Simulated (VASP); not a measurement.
# MoSe2 in VASP: notebook, part 2 of 2

VASP 6.6.1.

**4. Single point, PBE+D3(BJ)**

Input file INCAR:

```
SYSTEM = MoSe2
PREC = Accurate
ENCUT = 400
EDIFF = 1E-6
ISMEAR = 0
SIGMA = 0.02
LREAL = .FALSE.
LASPH = .TRUE.
NELM = 120
ALGO = Normal
ISIF = 2
LWAVE = .FALSE.
LCHARG = .FALSE.
LDIPOL = .TRUE.
IDIPOL = 3
DIPOL = 0.5 0.5 0.500
GGA = PE
IVDW = 12
NBANDS = 20
GGA_COMPAT = .FALSE.
NELMDL = -8
```

Input file KPOINTS:

```
Automatic mesh
0
G
  9 9 1
  0 0 0
```

Input file POSCAR:

```
MoSe2
1.0
    3.3260000000      0.0000000000      0.0000000000
   -1.6630000000      2.8804004930      0.0000000000
    0.0000000000      0.0000000000     32.6832869434
Se Mo
2 1
Direct
    0.3333333333      0.6666666667      0.4478518402
    0.3333333333      0.6666666667      0.5521253181
    0.0000000000      0.0000000000      0.4999876323
```

Potentials or basis: VASP PAW PBE potentials, release 64 (Se, Mo_sv).

The run is started by

```bash
> cat potpaw_PBE.64/Se/POTCAR potpaw_PBE.64/Mo_sv/POTCAR > POTCAR
> mpirun -np 1 vasp_std > vasp.out
```

OUTCAR:

```text
SYSTEM = MoSe2
   PREC = Accurate
   ENCUT = 400
   EDIFF = 1E-6
   ISMEAR = 0
   LREAL = .FALSE.
   LASPH = .TRUE.
   NELM = 120
   ISIF = 2
   GGA = PE
   IVDW = 12
   NELMDL = -8
 IVDW          = 12

 ion  position               nearest neighbor table
   1  0.333  0.667  0.448-   3 2.57   3 2.57   3 2.57
   2  0.333  0.667  0.552-   3 2.57   3 2.57   3 2.57
   3  0.000  0.000  0.500-   1 2.57   1 2.57   1 2.57   2 2.57   2 2.57   2 2.57

  LATTYP: Found a hexagonal cell.
 ALAT       =     3.3260000000
 C/A-ratio  =     9.8266046132

  Lattice vectors:

 A1 = (   3.3260000000,   0.0000000000,   0.0000000000)
 A2 = (  -1.6630000000,   2.8804004930,   0.0000000000)
 A3 = (   0.0000000000,   0.0000000000,  32.6832869434)

Analysis of symmetry for initial positions (statically):
=====================================================================
 Subroutine PRICEL returns:
 Original cell was already a primitive cell.

 Routine SETGRP: Setting up the symmetry group for a
 hexagonal supercell.

 Subroutine GETGRP returns: Found 12 space group operations
 (whereof  6 operations were pure point group operations)
[... 163 lines left out ...]
 cond. band min:      -1.5993198787   @ k =   0.3333   0.3333   0.0000
 fundamental gap:      1.4728879406
 Fermi energy:        -2.9757992388

 k-point     1 :       0.0000    0.0000    0.0000
  band No.  band energies     occupation
      1     -63.9614      2.00000
      2     -38.0966      2.00000
      3     -37.9331      2.00000
      4     -37.9331      2.00000
      5     -17.1452      2.00000
      6     -16.2417      2.00000
[... 265 lines left out ...]
     19       3.5805      0.00000
     20       5.7431      0.00000

------------------------ aborting loop because EDIFF is reached ----------------------------------------

 vacuum level on the upper side and lower side of the slab       (xc-potential included)        -0.100        -0.091

 Edisp (eV)   -1.00754

 E8    (eV) :    -0.4632

  FORCE on cell =-STRESS in cart. coord.  units (eV):
  Direction    XX          YY          ZZ          XY          YZ          ZX
  --------------------------------------------------------------------------------------
  -------------------------------------------------------------------------------------
  Total      -1.85748    -1.85748    -2.32395     0.00000     0.00000     0.00000
  in kB      -9.50458    -9.50458   -11.89149     0.00000     0.00000     0.00000
  external pressure =      -10.30 kB  Pullay stress =        0.00 kB

 VOLUME and BASIS-vectors are now :
 -----------------------------------------------------------------------------
  energy-cutoff  :      400.00
  volume of cell :      313.11
      direct lattice vectors                 reciprocal lattice vectors
     3.326000000  0.000000000  0.000000000     0.300661455  0.173586972  0.000000000
    -1.663000000  2.880400493  0.000000000     0.000000000  0.347173944  0.000000000
     0.000000000  0.000000000 32.683286943     0.000000000  0.000000000  0.030596678

 POSITION                                       TOTAL-FORCE (eV/Angst)
 -----------------------------------------------------------------------------------
     -0.00000      1.92027     14.63727        -0.000000      0.000000      0.646432
     -0.00000      1.92027     18.04527        -0.000000      0.000000     -0.646432
      0.00000      0.00000     16.34124         0.000000      0.000000      0.000000
 -----------------------------------------------------------------------------------
    total drift:                                0.000000     -0.000000     -0.048408

  FREE ENERGIE OF THE ION-ELECTRON SYSTEM (eV)
  ---------------------------------------------------
  free  energy   TOTEN  =       -20.9757815549 eV

  energy  without entropy=      -20.9757815549  energy(sigma->0) =      -20.97578155

 vacuum level on the upper side and lower side of the slab         2.168         2.180
```

OSZICAR:

```text
N       E                     dE             d eps       ncg     rms          rms(c)
DAV:   1     0.131148292585E+03    0.13115E+03   -0.11300E+04   672   0.778E+02
DAV:   2    -0.887574479737E+01   -0.14002E+03   -0.13492E+03   676   0.180E+02
DAV:   3    -0.209197306766E+02   -0.12044E+02   -0.11983E+02   684   0.482E+01
[... 17 lines left out ...]
DAV:  21    -0.199682245887E+02   -0.43220E-04   -0.16403E-06   476   0.319E-03    0.131E-03
DAV:  22    -0.199682375201E+02   -0.12931E-04   -0.38357E-07   460   0.238E-03    0.534E-04
DAV:  23    -0.199682419450E+02   -0.44249E-05   -0.10898E-07   384   0.858E-04    0.464E-04
DAV:  24    -0.199682437308E+02   -0.17858E-05   -0.51425E-08   376   0.760E-04    0.100E-04
DAV:  25    -0.199682439774E+02   -0.24660E-06   -0.29983E-09   348   0.234E-04
   1 F= -.20975782E+02 E0= -.20975782E+02  d E =-.225684E-13
```

stdout:

```text
POSCAR found type information on POSCAR SeMo
 POSCAR found :  2 types and       3 ions
 scaLAPACK will be used
 LDA part: xc-table for (Slater+PW92), standard interpolation
 POSCAR, INCAR and KPOINTS ok, starting setup
 FFT: planning ... GRIDC
 FFT: planning ... GRID_SOFT
 FFT: planning ... GRID
 WAVECAR not read
 entering main loop
```

Run time: 86 s. Hardware: 1 thread of Intel Xeon Platinum 8259CL at 2.50GHz (Skylake/Cascade Lake), shared host; peak memory 0.36 GiB.

Results:

| Item | Value |
| --- | --- |
| Free energy | -20.9758 eV |
| Largest force | 0.646 eV/Å |
| Band gap on the k mesh | 1.47 eV |
| Dispersion energy per atom | -0.336 eV |

Forces in eV/Å, atoms in the order of the input:
```
Se   0.000  0.000  0.646
Se   0.000  0.000 -0.646
Mo   0.000  0.000  0.000
```

**5. Overview**

| cell | gap on the mesh (eV) | largest force (eV/Å) |
| --- | --- | --- |
| as given, atomic positions A | 1.22 | 1.34 |
| as given, atomic positions B | 1.40 | 0.27 |
| as given, atomic positions C | 1.47 | 0.65 |

Alike in all rows: task single point; level PBE+D3(BJ); potentials or basis VASP PAW PBE potentials, release 64 (Se, Mo_sv); no spin polarisation; k mesh 9 × 9 × 1; cutoff (eV) 400; smearing gaussian 0.02 eV.

Absolute energies hang on the potentials; compare differences alone.
